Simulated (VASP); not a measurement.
Set up this calculation in VASP 6.6.1, as the native input.

- Task: single point
- Functional: r2SCAN
- Potentials or basis: VASP PAW PBE potentials, release 64 (Ni, O)
- Cutoff: 660 eV
- k mesh: 2 × 2 × 2
- Occupations: fermi-dirac, width 0.1 eV
- Spin: no spin polarisation
- Dipole correction: no
- Further INCAR settings: ALGO = Normal; EDIFF = 1e-06; NBANDS = 15

NiO:

```
CELL_PARAMETERS angstrom
0.00000 2.10500 2.10500
2.10500 0.00000 2.10500
2.10500 2.10500 0.00000
ATOMIC_POSITIONS crystal
Ni 0.00000 0.00000 0.00000
O 0.50000 0.50000 0.50000
```

The input as run:

POSCAR

```
NiO
1.0
    0.0000000000      2.1050000000      2.1050000000
    2.1050000000      0.0000000000      2.1050000000
    2.1050000000      2.1050000000      0.0000000000
Ni O
1 1
Direct
    0.0000000000      0.0000000000      0.0000000000
    0.5000000000      0.5000000000      0.5000000000
```

INCAR.step1

```
SYSTEM = NiO
PREC = Accurate
ENCUT = 660
ISMEAR = -1
SIGMA = 0.1
LREAL = .False.
LASPH = .True.
NELM = 120
NBANDS = 15
GGA = PE
ALGO = Normal
EDIFF = 1E-5
LWAVE = .True.
LCHARG = .False.
GGA_COMPAT = .False.
```

INCAR.step2

```
SYSTEM = NiO
PREC = Accurate
ENCUT = 660
EDIFF = 1E-6
ISMEAR = -1
SIGMA = 0.1
LREAL = .False.
LASPH = .True.
NELM = 120
ALGO = Normal
ISIF = 2
LWAVE = .False.
LCHARG = .False.
METAGGA = R2SCAN
LMIXTAU = .True.
NBANDS = 15
ISTART = 1
GGA_COMPAT = .False.
```

KPOINTS

```
regular mesh
0
Gamma
  2 2 2
  0 0 0
```

Potentials or basis: VASP PAW PBE potentials, release 64 (Ni, O).

The run is started by

```console
$ cat potpaw_PBE.64/Ni/POTCAR potpaw_PBE.64/O/POTCAR > POTCAR
$ cp INCAR.step1 INCAR
$ mpirun -np 1 vasp_std > vasp.out
$ cp INCAR.step2 INCAR
$ mpirun -np 1 vasp_std > vasp.out
```

It gave:

```
Pressure               : -21.0 GPa
Band gap on the k mesh : zero (band 8 reaches 8.98 eV, above the bottom of band 9 at 6.33 eV)
```

Caveat: the k points lie up to 1.29 Å⁻¹ apart; the PAW data sets were made with another functional, which shifts forces and pressure a little; the run has no spin polarisation; semilocal functionals often make such compounds metallic where correlation or magnetic order opens a gap, which also shifts bond lengths.

Wall time 31 s on 1 thread of AMD EPYC 7R43 64-Core Processor (Zen 3), with other jobs on the host, peak memory 0.12 GiB.
